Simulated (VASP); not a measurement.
# Sc2Si3 (P-3m1) in VASP: a series of runs

Sc2Si3 is run at these levels: PBE; tasks: single point, relaxation of cell and atoms.

Everything below comes from runs of VASP 6.6.1. Logs are shortened: lines on timing, memory, paths and dates and some standing lists are left out, and cuts for length are marked.

### Step 1. The cell of the first run

It takes space group P-3m1 (No. 164, trigonal). Conventional cell: a = 3.924 Å, b = 3.924 Å, c = 6.106 Å, α = 90.00°, β = 90.00°, γ = 120.00°. Sc (site symmetry 3m) has 7 Si at 2.36 to 2.72 Å within 3.1 Å. Within 3.6 Å of Si (site symmetry -3m) lie 6 Sc at 2.72 Å and 6 Si at 3.14 Å. Si (site symmetry 3m) has 4 Sc at 2.36 to 2.44 Å and 6 Si at 2.88 to 3.14 Å within 3.2 Å.

### Step 2. Single point, PBE

File INCAR:

```
SYSTEM = Sc2Si3
  PREC = Accurate
  ENCUT = 520
  EDIFF = 1E-6
  ISMEAR = 0
  SIGMA = 0.1
  LREAL = .FALSE.
  LASPH = .TRUE.
  NELM = 80
  ALGO = Normal
  ISIF = 2
  LWAVE = .FALSE.
  LCHARG = .FALSE.
  GGA = PE
  NBANDS = 25
```

File KPOINTS:

```
regular mesh
0
G
  6 6 4
  0 0 0
```

File POSCAR:

```
Sc2Si3
1.0
    3.9244293496      0.0000000000      0.0000000000
   -1.9622146748      3.3986555121      0.0000000000
    0.0000000000      0.0000000000      6.1057745973
Sc Si
2 3
Direct
    0.3333333333      0.6666666667      0.2450000000
    0.6666666667      0.3333333333      0.7550000000
    0.0000000000      0.0000000000      0.0000000000
    0.3333333333      0.6666666667      0.6450000000
    0.6666666667      0.3333333333      0.3550000000
```

Potentials or basis: VASP PAW PBE potentials, release 64 (Sc_sv, Si).

Command:

```
$ cat potpaw_PBE.64/Sc_sv/POTCAR potpaw_PBE.64/Si/POTCAR > POTCAR
$ mpirun -np 1 vasp_std > vasp.out
```

OUTCAR:

```text
SYSTEM = Sc2Si3
   PREC = Accurate
   ENCUT = 520
   EDIFF = 1E-6
   ISMEAR = 0
   LREAL = .FALSE.
   LASPH = .TRUE.
   NELM = 80
   ISIF = 2
   GGA = PE

 ion  position               nearest neighbor table
   1  0.333  0.667  0.245-   5 2.36   5 2.36   5 2.36   4 2.44   3 2.72   3 2.72   3 2.72
   2  0.667  0.333  0.755-   4 2.36   4 2.36   4 2.36   5 2.44   3 2.72   3 2.72   3 2.72
   3  0.000  0.000  0.000-   1 2.72   2 2.72   1 2.72   2 2.72   2 2.72   1 2.72   4 3.14   5 3.14
                             5 3.14   4 3.14   5 3.14   4 3.14
   4  0.333  0.667  0.645-   2 2.36   2 2.36   2 2.36   1 2.44   5 2.88   5 2.88   5 2.88   3 3.14
                             3 3.14   3 3.14
   5  0.667  0.333  0.355-   1 2.36   1 2.36   1 2.36   2 2.44   4 2.88   4 2.88   4 2.88   3 3.14
                             3 3.14   3 3.14

  LATTYP: Found a hexagonal cell.
 ALAT       =     3.9244293496
 C/A-ratio  =     1.5558375635

  Lattice vectors:

 A1 = (   3.9244293496,   0.0000000000,   0.0000000000)
 A2 = (  -1.9622146748,   3.3986555121,   0.0000000000)
 A3 = (   0.0000000000,   0.0000000000,   6.1057745973)

Analysis of symmetry for initial positions (statically):
=====================================================================
 Subroutine PRICEL returns:
 Original cell was already a primitive cell.

 Routine SETGRP: Setting up the symmetry group for a
 hexagonal supercell.

 Subroutine GETGRP returns: Found 12 space group operations
 (whereof 12 operations were pure point group operations)
 out of a pool of 24 trial point group operations.

The static configuration has the point symmetry D_3d.

Analysis of symmetry for dynamics (positions and initial velocities):
=====================================================================
 Subroutine PRICEL returns:
 Original cell was already a primitive cell.

 Routine SETGRP: Setting up the symmetry group for a
 hexagonal supercell.

 Subroutine GETGRP returns: Found 12 space group operations
 (whereof 12 operations were pure point group operations)
 out of a pool of 24 trial point group operations.

The dynamic configuration has the point symmetry D_3d.

 Subroutine INISYM returns: Found 12 space group operations
 (whereof 12 operations are pure point group operations),
 and found     1 'primitive' translations
[... 97 lines left out ...]
   LASPH  =      T    aspherical Exc in radial PAW
   ENCUT  =  520.0 eV  38.22 Ry    6.18 a.u.   7.30  7.30 11.35*2*pi/ulx,y,z
   NELM   =     80;   NELMIN=  2; NELMDL= -5     # of ELM steps
   EDIFF  = 0.1E-05   stopping-criterion for ELM
   LREAL  =      F    real-space projection
   EDIFFG = 0.1E-04   stopping-criterion for IOM
   NSW    =      0    number of steps for IOM
   IBRION =     -1    ionic relax: 0-MD 1-quasi-New 2-CG
   NFREE  =      0    steps in history (QN), initial steepest desc. (CG)
   ISIF   =      2    stress and relaxation
   ISYM   =      2    0-nonsym 1-usesym 2-fastsym
   POTIM  = 0.5000    time-step for ionic-motion
   TEBEG  =    0.0;   TEEND  =   0.0 temperature during run
   PSTRESS=    0.0 pullay stress
   NELECT =      34.0000    total number of electrons
   NUPDOWN=      -1.0000    fix difference up-down
   EMIN   =  10.00;   EMAX   =-10.00  energy-range for DOS
   EFERMI =   0.00;   METHOD = LEGACY
   ISMEAR =     0;   SIGMA  =   0.10  broadening in eV -4-tet -1-fermi 0-gaus
   EFERMI_NEDOS =   21; number of points for ismear=-14 and -15
   IALGO  =     38    algorithm
   IMIX   =      4    mixing-type and parameters
     AMIX     =   0.40;   BMIX     =  1.00
     AMIX_MAG =   1.60;   BMIX_MAG =  1.00
  volume/ion in A,a.u.               =      16.29       109.91
  Fermi-wavevector in a.u.,A,eV,Ry     =   1.223563  2.312199 20.369369  1.497106
  Thomas-Fermi vector in A             =   2.358669
   LORBIT       =      0    0 simple, 1 ext, 2 COOP (PROOUT), +10 PAW based schemes
   GGA     = PE    functional components
   LHFCALC =     F    Hartree Fock is set to
   AEXX    =    0.0000 exact exchange contribution
   IVDW    =     0    specifies the selected vdW correction
   LEPSILON=     F    determine dielectric tensor
   LRPA    =     F    only Hartree local field effects (RPA)
 non-spin polarized calculation
 Gauss-broadening in eV      SIGMA  =   0.10
  energy-cutoff  :      520.00
  volume of cell :       81.44
 maximum number of plane-waves:      2214
 NGX is ok and might be reduce to    30

 number of electron      34.0000006 magnetization

 Free energy of the ion-electron system (eV)
  ---------------------------------------------------
  ext. energy  EPLUGINS =         0.00000000
  ---------------------------------------------------
  free energy    TOTEN  =       -26.61710312 eV

  energy without entropy =      -26.61129342  energy(sigma->0) =      -26.61419827

 E-fermi :   7.3069     XC(G=0): -10.9406

 val. band max:        7.2506055312   @ k =   0.1667   0.1667   0.5000
 cond. band min:       7.4029680720   @ k =   0.1667   0.1667   0.5000
 fundamental gap:      0.1523625408
 Fermi energy:         7.3069461903

 k-point     1 :       0.0000    0.0000    0.0000
  band No.  band energies     occupation
      1     -41.1820      2.00000
      2     -41.1697      2.00000
      3     -20.0577      2.00000
      4     -19.9939      2.00000
      5     -19.9939      2.00000
      6     -19.9709      2.00000
[... 661 lines left out ...]
     24      10.3840      0.00000
     25      11.7021      0.00000

------------------------ aborting loop because EDIFF is reached ----------------------------------------

  FORCE on cell =-STRESS in cart. coord.  units (eV):
  Direction    XX          YY          ZZ          XY          YZ          ZX
  --------------------------------------------------------------------------------------
  -------------------------------------------------------------------------------------
  Total       16.5008265     16.5008265      8.3904807      0.0000000      0.0000000      0.0000000
  in kB      324.6323922    324.6323922    165.0718414      0.0000000      0.0000000      0.0000000
  external PRESSURE =     271.4455420 kB  Pullay stress =       0.0000000 kB

 VOLUME and BASIS-vectors are now :
 -----------------------------------------------------------------------------
  energy-cutoff  :      520.00
  volume of cell :       81.44
      direct lattice vectors                 reciprocal lattice vectors
     3.924429350  0.000000000  0.000000000     0.254814117  0.147116999  0.000000000
    -1.962214675  3.398655512  0.000000000     0.000000000  0.294233998  0.000000000
     0.000000000  0.000000000  6.105774597     0.000000000  0.000000000  0.163779384

 POSITION                                       TOTAL-FORCE (eV/Angst)
 -----------------------------------------------------------------------------------
     -0.00000      2.26577      1.49591        -0.000000     -0.000000     -3.820143
      1.96221      1.13289      4.60986         0.000000      0.000000      3.820143
      0.00000      0.00000      0.00000         0.000000      0.000000      0.000000
     -0.00000      2.26577      3.93822        -0.000000      0.000000     -0.495350
      1.96221      1.13289      2.16755         0.000000     -0.000000      0.495350
 -----------------------------------------------------------------------------------
    total drift:                               -0.000000      0.000000      0.000000

  FREE ENERGIE OF THE ION-ELECTRON SYSTEM (eV)
  ---------------------------------------------------
  free  energy   TOTEN  =       -26.6171031169 eV

  energy  without entropy=      -26.6112934208  energy(sigma->0) =      -26.61419827
```

OSZICAR:

```text
N       E                     dE             d eps       ncg     rms          rms(c)
DAV:   1     0.428842371462E+03    0.42884E+03   -0.15419E+04  1208   0.135E+03
DAV:   2     0.480848954773E+01   -0.42403E+03   -0.41528E+03  1464   0.502E+02
DAV:   3    -0.274315157834E+02   -0.32240E+02   -0.30976E+02  1993   0.150E+02
DAV:   4    -0.284074190947E+02   -0.97590E+00   -0.96343E+00  1967   0.237E+01
DAV:   5    -0.284190396615E+02   -0.11621E-01   -0.11613E-01  1888   0.339E+00    0.184E+01
DAV:   6    -0.266658575071E+02    0.17532E+01   -0.65895E+00  1822   0.260E+01    0.724E+00
DAV:   7    -0.266262770104E+02    0.39580E-01   -0.33561E-01  1960   0.454E+00    0.313E+00
DAV:   8    -0.266183677709E+02    0.79092E-02   -0.51876E-02  1748   0.265E+00    0.339E-01
DAV:   9    -0.266171645521E+02    0.12032E-02   -0.10069E-02  1790   0.120E+00    0.133E-01
DAV:  10    -0.266171028218E+02    0.61730E-04   -0.95965E-04  1983   0.304E-01    0.670E-02
DAV:  11    -0.266171038317E+02   -0.10099E-05   -0.64489E-05  1768   0.890E-02    0.174E-02
DAV:  12    -0.266171019405E+02    0.18912E-05   -0.29000E-05  1831   0.503E-02    0.539E-03
DAV:  13    -0.266171029622E+02   -0.10216E-05   -0.13909E-06   966   0.143E-02    0.189E-03
DAV:  14    -0.266171031169E+02   -0.15476E-06   -0.29978E-07   794   0.770E-03
   1 F= -.26617103E+02 E0= -.26614198E+02  d E =-.580970E-02
```

Run time: 28 s. Hardware: 1 thread of AMD EPYC 9R45 (Zen 5), shared host; peak memory 0.18 GiB.

What came out:

```
Free energy            : -26.6171 eV
Pressure               : 27.1 GPa
Largest force          : 3.820 eV/Å
Band gap on the k mesh : zero (bands 17 and 18 overlap by 1.29 eV)
```

Forces in eV/Å, atoms in the order of the input:
```
Sc   0.000  0.000 -3.820
Sc   0.000  0.000  3.820
Si   0.000  0.000  0.000
Si   0.000  0.000 -0.495
Si   0.000  0.000  0.495
```

Levels at points of the mesh, in eV from the Fermi level:
```
           k point  band 14  band 15  band 16  band 17  band 18  band 19  band 20  band 21
(0.00, 0.00, 0.00)    -2.09    -2.09    -1.02     0.63     0.78     0.78     1.60     1.60
(0.50, 0.00, 0.00)    -2.96    -2.29    -1.05    -0.28     0.89     0.96     1.59     1.77
(0.00, 0.00, 0.50)    -2.72    -1.39    -1.39     1.12     1.12     1.71     1.71     1.95
(0.50, 0.00, 0.50)    -2.54    -2.31    -1.10    -0.11     0.59     1.09     1.60     2.17
```

Caveat: the stress differs along the axes, from 17 to 32 GPa; forces of over 1 eV/Å act on the atoms, so gaps and moduli don't describe the material at rest.

### Step 3. Single point, PBE

This run uses another cell than the first one, of 19.25 Å³/atom.

File INCAR:

```
SYSTEM = Sc2Si3
ALGO     = Normal         ! electronic algorithm
EDIFF    = 1E-6           ! SCF threshold, eV
ENCUT    = 520            ! plane-wave cutoff, eV
GGA      = PE             ! functional
ISIF     = 2              ! what is computed and relaxed
ISMEAR   = 0              ! smearing method
LASPH    = .True.         ! aspherical terms in the spheres
LCHARG   = .False.        ! write CHGCAR
LREAL    = .False.        ! projectors in reciprocal space
LWAVE    = .False.        ! write WAVECAR
NBANDS   = 25             ! bands
NELM     = 100            ! most SCF steps
PREC     = Accurate       ! precision mode
SIGMA    = 0.1            ! smearing width, eV
```

File KPOINTS:

```
k-points
0
Gamma
  6 6 4
  0 0 0
```

File POSCAR:

```
Sc2Si3
1.0
    3.7052256622      0.0000000000      0.0000000000
   -1.8526128311      3.2088195502      0.0000000000
    0.0000000000      0.0000000000      8.0970967496
Sc Si
2 3
Direct
    0.3333333333      0.6666666667      0.2048423961
    0.6666666667      0.3333333333      0.7951576039
    0.0000000000      0.0000000000      0.0000000000
    0.3333333333      0.6666666667      0.5646472001
    0.6666666667      0.3333333333      0.4353527999
```

Potentials or basis: VASP PAW PBE potentials, release 64 (Sc_sv, Si).

Command:

```
$ cat potpaw_PBE.64/Sc_sv/POTCAR potpaw_PBE.64/Si/POTCAR > POTCAR
$ mpirun -np 1 vasp_std > vasp.out
```

OUTCAR:

```text
SYSTEM = Sc2Si3
   EDIFF = 1E-6
   ENCUT = 520
   GGA = PE
   ISIF = 2
   ISMEAR = 0
   LASPH = .True.
   LREAL = .False.
   NELM = 100
   PREC = Accurate

 ion  position               nearest neighbor table
   1  0.333  0.667  0.205-   3 2.71   3 2.71   3 2.71   5 2.84   5 2.84   5 2.84   4 2.91
   2  0.667  0.333  0.795-   3 2.71   3 2.71   3 2.71   4 2.84   4 2.84   4 2.84   5 2.91
   3  0.000  0.000  0.000-   1 2.71   2 2.71   1 2.71   2 2.71   2 2.71   1 2.71
   4  0.333  0.667  0.565-   5 2.38   5 2.38   5 2.38   2 2.84   2 2.84   2 2.84   1 2.91
   5  0.667  0.333  0.435-   4 2.38   4 2.38   4 2.38   1 2.84   1 2.84   1 2.84   2 2.91

  LATTYP: Found a hexagonal cell.
 ALAT       =     3.7052256622
 C/A-ratio  =     2.1853181123

  Lattice vectors:

 A1 = (   3.7052256622,   0.0000000000,   0.0000000000)
 A2 = (  -1.8526128311,   3.2088195502,   0.0000000000)
 A3 = (   0.0000000000,   0.0000000000,   8.0970967496)

Analysis of symmetry for initial positions (statically):
=====================================================================
 Subroutine PRICEL returns:
[... 175 lines left out ...]

 E-fermi :   5.7366     XC(G=0): -10.2448

 val. band max:        5.6869383854   @ k =   0.3333  -0.0000   0.5000
 cond. band min:       5.7584013584   @ k =  -0.1667   0.5000   0.2500
 fundamental gap:      0.0714629730
 Fermi energy:         5.7365895409

 k-point     1 :       0.0000    0.0000    0.0000
  band No.  band energies     occupation
      1     -43.4126      2.00000
      2     -43.4098      2.00000
      3     -22.0982      2.00000
      4     -22.0534      2.00000
      5     -22.0230      2.00000
      6     -22.0230      2.00000
[... 661 lines left out ...]
     24       8.9284      0.00000
     25       9.8043      0.00000

------------------------ aborting loop because EDIFF is reached ----------------------------------------

  FORCE on cell =-STRESS in cart. coord.  units (eV):
  Direction    XX          YY          ZZ          XY          YZ          ZX
  --------------------------------------------------------------------------------------
  -------------------------------------------------------------------------------------
  Total        0.0634043      0.0634043      0.0986091      0.0000000      0.0000000     -0.0000000
  in kB        1.0552125      1.0552125      1.6411119      0.0000000      0.0000000     -0.0000000
  external PRESSURE =       1.2505123 kB  Pullay stress =       0.0000000 kB

 VOLUME and BASIS-vectors are now :
 -----------------------------------------------------------------------------
  energy-cutoff  :      520.00
  volume of cell :       96.27
      direct lattice vectors                 reciprocal lattice vectors
     3.705225662  0.000000000  0.000000000     0.269889095  0.155820542  0.000000000
    -1.852612831  3.208819550  0.000000000     0.000000000  0.311641083  0.000000000
     0.000000000  0.000000000  8.097096750     0.000000000  0.000000000  0.123501056

 POSITION                                       TOTAL-FORCE (eV/Angst)
 -----------------------------------------------------------------------------------
     -0.00000      2.13921      1.65863         0.000000     -0.000000     -0.032786
      1.85261      1.06961      6.43847        -0.000000      0.000000      0.032786
      0.00000      0.00000      0.00000        -0.000000      0.000000      0.000000
     -0.00000      2.13921      4.57200        -0.000000     -0.000000      0.022517
      1.85261      1.06961      3.52509        -0.000000      0.000000     -0.022517
 -----------------------------------------------------------------------------------
    total drift:                               -0.000000      0.000000      0.000000

  FREE ENERGIE OF THE ION-ELECTRON SYSTEM (eV)
  ---------------------------------------------------
  free  energy   TOTEN  =       -31.2876854376 eV

  energy  without entropy=      -31.2687983122  energy(sigma->0) =      -31.27824187
```

OSZICAR:

```text
N       E                     dE             d eps       ncg     rms          rms(c)
DAV:   1     0.421272168530E+03    0.42127E+03   -0.14867E+04  1200   0.128E+03
DAV:   2    -0.120550654542E+01   -0.42248E+03   -0.41297E+03  1560   0.497E+02
DAV:   3    -0.336052936876E+02   -0.32400E+02   -0.31229E+02  2013   0.154E+02
DAV:   4    -0.345966901785E+02   -0.99140E+00   -0.97028E+00  1992   0.234E+01
DAV:   5    -0.346094669923E+02   -0.12777E-01   -0.12737E-01  1896   0.325E+00    0.121E+01
DAV:   6    -0.313967101535E+02    0.32128E+01   -0.13686E+01  1846   0.286E+01    0.432E+00
DAV:   7    -0.313167010746E+02    0.80009E-01   -0.69353E-01  2000   0.698E+00    0.244E+00
DAV:   8    -0.312920052478E+02    0.24696E-01   -0.64192E-02  1879   0.175E+00    0.107E+00
DAV:   9    -0.312875502566E+02    0.44550E-02   -0.15729E-02  1936   0.858E-01    0.231E-01
DAV:  10    -0.312876536089E+02   -0.10335E-03   -0.17128E-03  1975   0.333E-01    0.122E-01
DAV:  11    -0.312876997470E+02   -0.46138E-04   -0.50461E-04  1904   0.205E-01    0.375E-02
DAV:  12    -0.312876864349E+02    0.13312E-04   -0.85716E-05  1840   0.902E-02    0.142E-02
DAV:  13    -0.312876854376E+02    0.99733E-06   -0.40359E-06  1472   0.162E-02
   1 F= -.31287685E+02 E0= -.31278242E+02  d E =-.188871E-01
```

Wall time 31 s (1 thread of AMD EPYC 9R45 (Zen 5), shared host); peak memory 0.19 GiB.

What came out:

- Free energy: -31.2877 eV
- Pressure: 0.1 GPa
- Largest force: 0.033 eV/Å
- Band gap on the k mesh: zero (bands 17 and 18 overlap by 1.14 eV)

Forces on the atoms (eV/Å):
```
Sc   0.000  0.000 -0.033
Sc   0.000  0.000  0.033
Si   0.000  0.000  0.000
Si   0.000  0.000  0.023
Si   0.000  0.000 -0.023
```

Levels at points of the mesh, in eV from the Fermi level:
| k point | band 15 | band 16 | band 17 | band 18 | band 19 | band 20 |
| --- | --- | --- | --- | --- | --- | --- |
| (0.00, 0.00, 0.00) | -0.81 | 0.06 | 0.06 | 1.56 | 1.56 | 1.56 |
| (0.50, 0.00, 0.00) | -2.26 | -1.50 | -0.44 | 0.05 | 1.53 | 1.78 |
| (0.00, 0.00, 0.50) | 0.22 | 0.77 | 0.77 | 1.02 | 1.02 | 1.74 |
| (0.50, 0.00, 0.50) | -2.22 | -1.32 | -0.53 | -0.23 | 0.66 | 2.77 |

(Part 1 of 2 ends here.)

The gap in the log of VASP goes by the Fermi energy; the results here count the filled bands.